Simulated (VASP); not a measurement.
# Al (Fm-3m) in VASP: further runs

Aim: see how the results for Al move with the level of theory and the settings. Levels: PBE, LDA. Tasks: single point, relaxation of cell and atoms.

All numbers are computed with VASP 6.6.1; they aren't measurements. Logs are shortened: lines on timing, memory, paths and dates and some standing lists are left out, and cuts for length are marked.

## (1) The cell of the first run

The structure is cubic, space group Fm-3m (No. 225). Conventional cell: a = 4.040 Å, b = 4.040 Å, c = 4.040 Å, α = 90.00°, β = 90.00°, γ = 90.00°. Within 3.8 Å of Al (site symmetry m-3m) lie 12 Al at 2.86 Å.

## (2) Single point, PBE, non-collinear spin, zero start, spin-orbit coupling

File INCAR:

```
SYSTEM = Al
PREC = Accurate
ENCUT = 500
EDIFF = 1E-6
ISMEAR = 0
SIGMA = 0.05
LREAL = .False.
LASPH = .True.
NELM = 200
ALGO = Normal
ISIF = 2
LWAVE = .False.
LCHARG = .False.
MAGMOM = 0 0 0
LORBIT = 11
LSORBIT = .True.
GGA_COMPAT = .False.
LORBMOM = .True.
GGA = PE
NBANDS = 14
```

File KPOINTS:

```
regular mesh
0
Gamma
  16 16 16
  0 0 0
```

File POSCAR:

```
Al
1.0
    0.0000000000      2.0200000000      2.0200000000
    2.0200000000      0.0000000000      2.0200000000
    2.0200000000      2.0200000000      0.0000000000
Al
1
Direct
    0.0000000000      0.0000000000      0.0000000000
```

Potentials or basis: VASP PAW PBE potentials, release 64 (Al).

Command:

```sh
cat potpaw_PBE.64/Al/POTCAR > POTCAR
mpirun -np 1 vasp_ncl > vasp.out
```

OUTCAR:

```text
SYSTEM = Al
   PREC = Accurate
   ENCUT = 500
   EDIFF = 1E-6
   ISMEAR = 0
   LREAL = .False.
   LASPH = .True.
   NELM = 200
   ISIF = 2
   LORBIT = 11
   LSORBIT = .True.
   GGA = PE

 ion  position               nearest neighbor table
   1  0.000  0.000  0.000-

  LATTYP: Found a face centered cubic cell.
 ALAT       =     4.0400000000

  Lattice vectors:

 A1 = (   0.0000000000,   2.0200000000,   2.0200000000)
 A2 = (   2.0200000000,   0.0000000000,   2.0200000000)
 A3 = (   2.0200000000,   2.0200000000,   0.0000000000)

Analysis of symmetry for initial positions (statically):
=====================================================================
 Subroutine PRICEL returns:
 Original cell was already a primitive cell.

 Routine SETGRP: Setting up the symmetry group for a
 face centered cubic supercell.

 Subroutine GETGRP returns: Found 48 space group operations
 (whereof 48 operations were pure point group operations)
 out of a pool of 48 trial point group operations.

The static configuration has the point symmetry O_h .

Analysis of symmetry for dynamics (positions and initial velocities):
=====================================================================
 Subroutine PRICEL returns:
 Original cell was already a primitive cell.

 Routine SETGRP: Setting up the symmetry group for a
 face centered cubic supercell.

 Subroutine GETGRP returns: Found 48 space group operations
 (whereof 48 operations were pure point group operations)
 out of a pool of 48 trial point group operations.

The dynamic configuration has the point symmetry O_h .

Analysis of structural, dynamic, and magnetic symmetry:
=====================================================================
 Subroutine PRICEL returns:
 Original cell was already a primitive cell.

 Routine SETGRP: Setting up the symmetry group for a
 face centered cubic supercell.

 Subroutine GETGRP returns: Found 48 space group operations
 (whereof 48 operations were pure point group operations)
 out of a pool of 48 trial point group operations.

The overall configuration has the point symmetry O_h .

 Subroutine INISYM returns: Found 48 space group operations
 (whereof 48 operations are pure point group operations),
 and found     1 'primitive' translations

----------------------------------------------------------------------------------------

                                     Primitive cell

[... 540 lines left out ...]
      1      -2.8479      1.00000
      2      -2.8479      1.00000
      3      17.7742      0.00000
      4      17.7742      0.00000
      5      18.5176      0.00000
      6      18.5176      0.00000
      7      20.9096      0.00000
      8      20.9096      0.00000
      9      22.3066      0.00000
     10      22.3066      0.00000
     11      23.1631      0.00000
     12      23.1631      0.00000
     13      23.7971      0.00000
     14      23.7971      0.00000

 [... further k-points ...]

------------------------ aborting loop because EDIFF is reached ----------------------------------------

  FORCE on cell =-STRESS in cart. coord.  units (eV):
  Direction    XX          YY          ZZ          XY          YZ          ZX
  --------------------------------------------------------------------------------------
  -------------------------------------------------------------------------------------
  Total       -0.0045845     -0.0045845     -0.0045845      0.0000000      0.0000000     -0.0000000
  in kB       -0.4455704     -0.4455704     -0.4455704      0.0000000      0.0000000     -0.0000000
  external PRESSURE =      -0.4455704 kB  Pullay stress =       0.0000000 kB

 VOLUME and BASIS-vectors are now :
 -----------------------------------------------------------------------------
  energy-cutoff  :      500.00
  volume of cell :       16.48
      direct lattice vectors                 reciprocal lattice vectors
     0.000000000  2.020000000  2.020000000    -0.247524752  0.247524752  0.247524752
     2.020000000  0.000000000  2.020000000     0.247524752 -0.247524752  0.247524752
     2.020000000  2.020000000  0.000000000     0.247524752  0.247524752 -0.247524752

 POSITION                                       TOTAL-FORCE (eV/Angst)
 -----------------------------------------------------------------------------------
      0.00000      0.00000      0.00000         0.000000      0.000000     -0.000000
 -----------------------------------------------------------------------------------
    total drift:                               -0.000000      0.000000      0.000000

  FREE ENERGIE OF THE ION-ELECTRON SYSTEM (eV)
  ---------------------------------------------------
  free  energy   TOTEN  =        -3.7518139587 eV

  energy  without entropy=       -3.7515773677  energy(sigma->0) =       -3.75169566

 orbital moment (x)

 # of ion     p       tot
 --------------------------------
  1         0.000   0.000
 --------------------------------
            0.000   0.000

 orbital moment (y)

 # of ion     p       tot
 --------------------------------
  1         0.000   0.000
 --------------------------------
            0.000   0.000

 orbital moment (z)

 # of ion     p       tot
 --------------------------------
  1         0.000   0.000
 --------------------------------
            0.000   0.000

 Spin-Orbit-Coupling matrix elements

 Ion:    1  E_soc:     -0.0001099
 l=   1
     0.0000000    -0.0000183    -0.0000183
    -0.0000183     0.0000000    -0.0000183
    -0.0000183    -0.0000183     0.0000000
 l=   2
     0.0000000     0.0000000     0.0000000     0.0000000     0.0000000
     0.0000000     0.0000000     0.0000000     0.0000000     0.0000000
     0.0000000     0.0000000     0.0000000     0.0000000     0.0000000
     0.0000000     0.0000000     0.0000000     0.0000000     0.0000000
     0.0000000     0.0000000     0.0000000     0.0000000     0.0000000
 l=   3
     0.0000000     0.0000000     0.0000000     0.0000000     0.0000000     0.0000000     0.0000000
     0.0000000     0.0000000     0.0000000     0.0000000     0.0000000     0.0000000     0.0000000
     0.0000000     0.0000000     0.0000000     0.0000000     0.0000000     0.0000000     0.0000000
     0.0000000     0.0000000     0.0000000     0.0000000     0.0000000     0.0000000     0.0000000
     0.0000000     0.0000000     0.0000000     0.0000000     0.0000000     0.0000000     0.0000000
     0.0000000     0.0000000     0.0000000     0.0000000     0.0000000     0.0000000     0.0000000
     0.0000000     0.0000000     0.0000000     0.0000000     0.0000000     0.0000000     0.0000000

 total charge

# of ion       s       p       d       tot
------------------------------------------
    1        0.429   0.339   0.000   0.768

 magnetization (x)

# of ion       s       p       d       tot
------------------------------------------
    1       -0.000  -0.000   0.000  -0.000

 magnetization (y)

# of ion       s       p       d       tot
------------------------------------------
    1        0.000  -0.000   0.000   0.000

 magnetization (z)

# of ion       s       p       d       tot
------------------------------------------
    1        0.000   0.000   0.000   0.000
```

stdout:

```text
POSCAR found type information on POSCAR Al
 POSCAR found :  1 types and       1 ions
 scaLAPACK will be used
 LDA part: xc-table for (Slater+PW92), standard interpolation
 POSCAR, INCAR and KPOINTS ok, starting setup
 FFT: planning ... GRIDC
 FFT: planning ... GRID_SOFT
 FFT: planning ... GRID
 WAVECAR not read
 entering main loop
```

Wall time 58 s (1 thread of Intel Xeon 8481C, shared host); peak memory 0.21 GiB.

Results:

```yaml
Free_energy: -3.7518 eV
Pressure: 0.0 GPa
Net_moment: 0.00 μB per cell
Valence_electrons_inside_the_program's_atomic_spheres: Al 0.77
```

Moments on the atoms (μB; x, y, z):
```
Al  0.00 0.00 0.00
```

## (3) Single point, LDA

File INCAR:

```
SYSTEM = Al
ALGO = Normal ; EDIFF = 1E-6
ENCUT = 500 ; GGA = CA
GGA_COMPAT = .FALSE. ; ISIF = 2
ISMEAR = 0 ; LASPH = .TRUE.
LCHARG = .FALSE. ; LREAL = .FALSE.
LWAVE = .FALSE. ; NBANDS = 8
NELM = 120 ; PREC = Accurate
SIGMA = 0.05
```

File KPOINTS:

```
k-points
0
G
  16 16 16
  0 0 0
```

POSCAR is that of step 2.

Potentials or basis: VASP PAW LDA potentials, release 64 (Al).

Command:

```sh
cat potpaw_LDA.64/Al/POTCAR > POTCAR
mpirun -np 1 vasp_std > vasp.out
```

OUTCAR:

```text
SYSTEM = Al
   EDIFF = 1E-6
   ENCUT = 500
   GGA = CA
   ISIF = 2
   ISMEAR = 0
   LASPH = .TRUE.
   LREAL = .FALSE.
   NELM = 120
   PREC = Accurate

 ion  position               nearest neighbor table
   1  0.000  0.000  0.000-

  LATTYP: Found a face centered cubic cell.
 ALAT       =     4.0400000000

  Lattice vectors:

 A1 = (   0.0000000000,   2.0200000000,   2.0200000000)
 A2 = (   2.0200000000,   0.0000000000,   2.0200000000)
 A3 = (   2.0200000000,   2.0200000000,   0.0000000000)

Analysis of symmetry for initial positions (statically):
=====================================================================
 Subroutine PRICEL returns:
 Original cell was already a primitive cell.

 Routine SETGRP: Setting up the symmetry group for a
 face centered cubic supercell.

 Subroutine GETGRP returns: Found 48 space group operations
 (whereof 48 operations were pure point group operations)
 out of a pool of 48 trial point group operations.

The static configuration has the point symmetry O_h .

Analysis of symmetry for dynamics (positions and initial velocities):
[... 159 lines left out ...]

 val. band max:        7.8097217149   @ k =  -0.2500   0.3125   0.1250
 cond. band min:       7.9113676107   @ k =   0.4375   0.4375   0.0000
 fundamental gap:      0.1016458958
 Fermi energy:         7.8401021374

 k-point     1 :       0.0000    0.0000    0.0000
  band No.  band energies     occupation
      1      -3.3058      2.00000
      2      20.3764      0.00000
      3      20.3764      0.00000
      4      20.3764      0.00000
      5      21.7028      0.00000
      6      21.7028      0.00000
      7      21.7028      0.00000
      8      24.4199      0.00000
[... 243 lines left out ...]
 k-point    24 :      -0.0625    0.0625    0.0000
  band No.  band energies     occupation
      1      -3.0234      2.00000
      2      17.5238      0.00000
      3      18.2182      0.00000
      4      20.6507      0.00000
      5      21.8639      0.00000
      6      22.8197      0.00000
      7      23.4260      0.00000
      8      25.1651      0.00000

 [... further k-points ...]

------------------------ aborting loop because EDIFF is reached ----------------------------------------

  FORCE on cell =-STRESS in cart. coord.  units (eV):
  Direction    XX          YY          ZZ          XY          YZ          ZX
  --------------------------------------------------------------------------------------
  -------------------------------------------------------------------------------------
  Total       -0.3332779     -0.3332779     -0.3332779      0.0000000      0.0000000     -0.0000000
  in kB      -32.3916400    -32.3916400    -32.3916400      0.0000000      0.0000000     -0.0000000
  external PRESSURE =     -32.3916400 kB  Pullay stress =       0.0000000 kB

 VOLUME and BASIS-vectors are now :
 -----------------------------------------------------------------------------
  energy-cutoff  :      500.00
  volume of cell :       16.48
      direct lattice vectors                 reciprocal lattice vectors
     0.000000000  2.020000000  2.020000000    -0.247524752  0.247524752  0.247524752
     2.020000000  0.000000000  2.020000000     0.247524752 -0.247524752  0.247524752
     2.020000000  2.020000000  0.000000000     0.247524752  0.247524752 -0.247524752

 POSITION                                       TOTAL-FORCE (eV/Angst)
 -----------------------------------------------------------------------------------
      0.00000      0.00000      0.00000         0.000000      0.000000      0.000000
 -----------------------------------------------------------------------------------
    total drift:                                0.000000     -0.000000      0.000000

  FREE ENERGIE OF THE ION-ELECTRON SYSTEM (eV)
  ---------------------------------------------------
  free  energy   TOTEN  =        -4.1905588807 eV

  energy  without entropy=       -4.1903124456  energy(sigma->0) =       -4.19043566
```

It took 10 s on 1 thread of Intel Xeon (Emerald Rapids), shared host; peak memory 0.13 GiB.

Results:

* Free energy: -4.1906 eV
* Pressure: -3.2 GPa
* Band gap on the k mesh: zero (an odd number of electrons rules out a gap without spin polarisation)

Caveat: the cell stands under tension.

## (4) Relaxation of cell and atoms, PBE

File INCAR:

```
PREC = Accurate ; ENCUT = 500
EDIFF = 1E-7 ; ISMEAR = 0
SIGMA = 0.05 ; LREAL = F
LASPH = T ; NELM = 120
ALGO = Normal ; ISIF = 3
LWAVE = F ; LCHARG = F
GGA = PE ; IBRION = 2
NSW = 80 ; EDIFFG = -0.01
GGA_COMPAT = F ; NELMIN = 4
```

File KPOINTS:

```
regular mesh
0
Gamma
  16 16 16
```

POSCAR is that of step 3.

Potentials or basis: VASP PAW PBE potentials, release 64 (Al).

Command:

```sh
cat potpaw_PBE.64/Al/POTCAR > POTCAR
mpirun -np 1 vasp_std > vasp.out
```

Wall time 7.2 s (1 thread of Intel Xeon 8481C, shared host); peak memory 0.14 GiB.

It converged, with:

| Quantity | Value |
| --- | --- |
| Free energy | -3.7518 eV |
| Pressure after relaxing | 0.0 GPa |
| Band gap on the k mesh | zero (an odd number of electrons rules out a gap without spin polarisation) |

Final structure:
```cif
data_structure
_symmetry_space_group_name_H-M 'P 1'
_symmetry_Int_Tables_number 1
_cell_length_a 2.8567
_cell_length_b 2.8567
_cell_length_c 2.8567
_cell_angle_alpha 60.000
_cell_angle_beta 60.000
_cell_angle_gamma 60.000
_cell_volume 16.48
loop_
_atom_site_label
_atom_site_type_symbol
_atom_site_fract_x
_atom_site_fract_y
_atom_site_fract_z
_atom_site_occupancy
Al1 Al 0.00000 0.00000 0.00000 1
```

Levels at points of the mesh, in eV from the Fermi level:
```tsv
k point	band 1	band 2	band 3	band 4	band 5
(0.00, 0.00, 0.00)	-11.17	12.59	12.59	12.59	14.09
(0.50, 0.00, 0.00)	-4.63	-4.42	11.39	11.39	11.43
(0.50, 0.50, 0.00)	-2.96	-1.63	5.22	5.56	5.56
```

## (5) Overview

```csv
task,level,potentials or basis,spin,cell,gap on the mesh (eV),pressure (GPa)
single point,PBE,"VASP PAW PBE potentials, release 64 (Al)","non-collinear, zero start, SOC",as given,-,0.0
single point,LDA,"VASP PAW LDA potentials, release 64 (Al)",off,as given,none,-3.2
relaxation of cell and atoms,PBE,"VASP PAW PBE potentials, release 64 (Al)",off,relaxed,none,0.0
```

Alike in all rows: k mesh 16 × 16 × 16; cutoff (eV) 500; smearing gaussian 0.05 eV.

Caveats: the cell stands under tension (at least some runs).

Total energies depend on the potentials used, so only differences within one code and one set of settings carry meaning.

The gap in the log of VASP goes by the Fermi energy; the results here count the filled bands.